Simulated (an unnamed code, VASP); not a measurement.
Two plane-wave programs on In2B

The input INCAR:

```
PREC = Accurate
ENCUT = 600
EDIFF = 1E-6
ISMEAR = 0
SIGMA = 0.1
LREAL = F
LASPH = T
NELM = 80
ALGO = Normal
ISIF = 3
LWAVE = F
LCHARG = F
GGA = PE
IBRION = 2
NSW = 90
EDIFFG = -0.04
```

Contents of KPOINTS:

```
Automatic mesh
0
Gamma
  4 4 4
```

POSCAR

```
In2B
1.0
    0.0000000000      3.8119881224      3.8119881224
    3.8119881224      0.0000000000      3.8119881224
    3.8119881224      3.8119881224      0.0000000000
In B
4 2
Direct
    0.6250000000      0.6250000000      0.6250000000
    0.1250000000      0.6250000000      0.6250000000
    0.6250000000      0.6250000000      0.1250000000
    0.6250000000      0.1250000000      0.6250000000
    0.0000000000      0.0000000000      0.0000000000
    0.2500000000      0.2500000000      0.2500000000
```

Input for the unnamed code:

```yaml
crystal:
  lattice:
    - [0.0, 3.8119881224, 3.8119881224]
    - [3.8119881224, 0.0, 3.8119881224]
    - [3.8119881224, 3.8119881224, 0.0]
  atoms:
    - { symbol: In, position: [0.625, 0.625, 0.625] }
    - { symbol: In, position: [0.125, 0.625, 0.625] }
    - { symbol: In, position: [0.625, 0.625, 0.125] }
    - { symbol: In, position: [0.625, 0.125, 0.625] }
    - { symbol: B, position: [0.0, 0.0, 0.0] }
    - { symbol: B, position: [0.25, 0.25, 0.25] }
basis:
  ecutwfc: 420
kpoints:
  mp_grid: { grid: [4, 4, 4] }
hamiltonian:
  xc: pbe
scf:
  occupations: { method: gaussian, width: 0.1 }
  lower_state_search: "off"
output:
  forces: true
  stress: true
  eigenvalues: true
relax:
  adjacent_minimum: "off"
  f_tol: 0.04
  max_steps: 70
  cell: { stress_tol: 0.4 }
```

Alike in both runs: task relaxation of cell and atoms; functional PBE; k mesh 4 × 4 × 4; occupations gaussian, width 0.1 eV; no spin polarisation.

```csv
,VASP,unnamed code
version,VASP 6.6.1,unnamed code
potentials or method,"VASP PAW PBE potentials, release 64 (In_d, B)","scalar-relativistic, plane waves, PAW"
plane-wave cutoff (eV),600,420
valence electrons in the cell,58,58
```

|  | VASP | unnamed code | unnamed code less VASP |
| --- | --- | --- | --- |
| gap on the k mesh at the Fermi level, each at its own relaxed structure (eV) | none | none | - |
| relaxed volume (Å³/atom) | 24.28 | 24.36 | +0.081 |
| relaxed length of the cell vector where the two differ most in proportion (Å) | 5.906 | 5.913 | +0.0065 |

A gap of «none» marks a metal or a gap that the smearing closes.

Noted on VASP's run: the volume moved by over 15 %.

Time and hardware:

- unnamed code: 12 s of wall time on 1 thread of an Arm Neoverse V1, started by `dft run input.yaml --threads 1 --pin off --max-ram 2560MiB --backend cpu --events-out ev --progress --plain --runs-dir out`.

Each time is that of a single run on a host shared with other jobs, which can slow it. The unnamed code's time covers its whole relaxation, of 5 steps. The unnamed code was a development build.
